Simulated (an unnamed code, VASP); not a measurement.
**Ru in VASP and in the unnamed code**

```
Ru
1.0
     2.78697    0.00000    0.00000
    -1.39349    2.41359    0.00000
     0.00000    0.00000    4.41036
Ru
2
Cartesian
  0.0000 1.6091 1.1026
  1.3935 0.8045 3.3078
```

Change from the starting cell: strain +0.030 along x and y, +0.030 along z, atoms carried along.

Alike in both runs: task single point; functional PBEsol; k mesh 21 × 21 × 12; occupations gaussian, width 0.15 eV; no spin polarisation.

|  | VASP | unnamed code |
| --- | --- | --- |
| version | VASP 6.6.1 | unnamed code |
| potentials or method | VASP PAW PBE potentials, release 64 (Ru_pv) | scalar-relativistic, plane waves, PAW |
| plane-wave cutoff (eV) | 520 | 420 |
| valence electrons in the cell | 28 | 32 |

|  | VASP | unnamed code | unnamed code less VASP |
| --- | --- | --- | --- |
| gap on the k mesh at the Fermi level (eV) | none | none | - |
| pressure (GPa) | -28.9 | -28.8 | +0.15 |
| traceless stress, the component that is largest in VASP (GPa) | -1.80 | -1.81 | -0.006 |

VASP's potentials were made for PBE, not for PBEsol. A gap of «none» marks a metal or a gap that the smearing closes. Both programs put the cell under strong tension, so it lies far from rest at this level. VASP's potentials hold 28 valence electrons a cell and the unnamed code's 32, so a difference there can come from the potentials and not from the codes.
